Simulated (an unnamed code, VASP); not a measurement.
**Tl3ICl2 in VASP and in the unnamed code**

```
Tl I Cl
1.0
     4.56612    0.00000    0.00000
     0.00000    4.56612    0.00000
     0.00000    0.00000   11.56680
Tl I Cl
3 1 2
Direct
  0.00000 0.00000 0.61721
  0.00000 0.00000 0.30305
  0.50000 0.50000 0.89085
  0.50000 0.50000 0.20562
  0.00000 0.00000 0.87002
  0.50000 0.50000 0.61324
```

Change from the starting cell: species swapped into the Dy2CuAg3 type (P4mm, No. 99).

Alike in both runs: functional PBE; k mesh 3 × 3 × 1; occupations gaussian, width 0.15 eV; no spin polarisation.

The unnamed code relaxed the structure, and its values are those at the end. VASP's run is a single point on that final structure, the one shown.

|  | VASP | unnamed code |
| --- | --- | --- |
| version | VASP 6.6.1 | unnamed code |
| potentials or method | VASP PAW PBE potentials, release 64 (Tl_d, I, Cl) | scalar-relativistic, plane waves, PAW |
| plane-wave cutoff (eV) | 500 | 420 |
| valence electrons in the cell | 60 | 70 |

```csv
,VASP,unnamed code,unnamed code less VASP
gap on the k mesh at the Fermi level (eV),2.80,2.80,-0.002
least direct gap on the mesh (eV),2.97,2.97,-0.002
pressure (GPa),0.0,0.0,+0.04
rms of the force components (eV/Å),0.009,0.009,-0.0001
```

VASP's potentials hold 60 valence electrons a cell and the unnamed code's 70, so a difference there can come from the potentials and not from the codes.

The k mesh is coarse, so the values compare programs but aren't converged. Spin-orbit coupling is off throughout.

Run times:

- unnamed code: 82 s of wall time on 1 thread of an Intel Xeon at 2.5 GHz (Skylake/Cascade Lake), started by `dft run input.yaml --threads 1 --pin off --max-ram 2560MiB --backend cpu --events-out ev --progress --plain --runs-dir out`.

Each time is that of a single run on a shared host, so it is rough. The unnamed code's time covers its whole relaxation, of 12 steps. The unnamed code was a development build.
